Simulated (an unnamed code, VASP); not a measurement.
# One calculation of Ti2Be, two programs

```
CELL_PARAMETERS angstrom
1.45211 0.83838 6.19789
-1.45211 0.83838 6.19789
0.00000 -1.67676 6.19789
ATOMIC_POSITIONS crystal
Ti 0.77292 0.77292 0.77292
Ti 0.22708 0.22708 0.22708
Be 0.00000 0.00000 0.00000
```

Alike in both runs: functional PBE; k mesh 6 × 6 × 6; occupations gaussian, width 0.1 eV; no spin polarisation.

The unnamed code relaxed the structure, and its values are those at the end. VASP's run is a single point on that final structure, the one shown.

|  | VASP | unnamed code |
| --- | --- | --- |
| version | VASP 6.6.1 | unnamed code |
| potentials or method | VASP PAW PBE potentials, release 64 (Ti_sv, Be) | scalar-relativistic, plane waves, PAW |
| plane-wave cutoff (eV) | 520 | 420 |
| valence electrons in the cell | 26 | 26 |

The unnamed code gave:

```
gap on the k mesh at the Fermi level (eV) : none
pressure (GPa)                            : 0.0
rms of the force components (eV/Å)        : 0.001
```

**Question.** What did VASP give for the same quantities?

**Answer.** gap on the k mesh at the Fermi level (eV): none; pressure (GPa): -0.2; rms of the force components (eV/Å): 0.004.

A gap of «none» marks a metal or a gap that the smearing closes.

The k mesh is coarse, so the values compare programs but aren't converged.

Time and hardware:

|  | unnamed code | VASP |
| --- | --- | --- |
| wall time | 39 s | not given |
| run on | 1 thread | 1 core |
| processor | Arm Neoverse N1 | virtual AMD Turin |
| launch command | `dft run input.yaml --threads 1 --pin off --max-ram 2560MiB --backend cpu --events-out ev --progress --plain --runs-dir out` | `mpirun -np 1 vasp_std > vasp.out` |

Each run was timed once on a shared host, so it is rough. The unnamed code's time covers its whole relaxation, of 13 steps. The unnamed code was a development build.
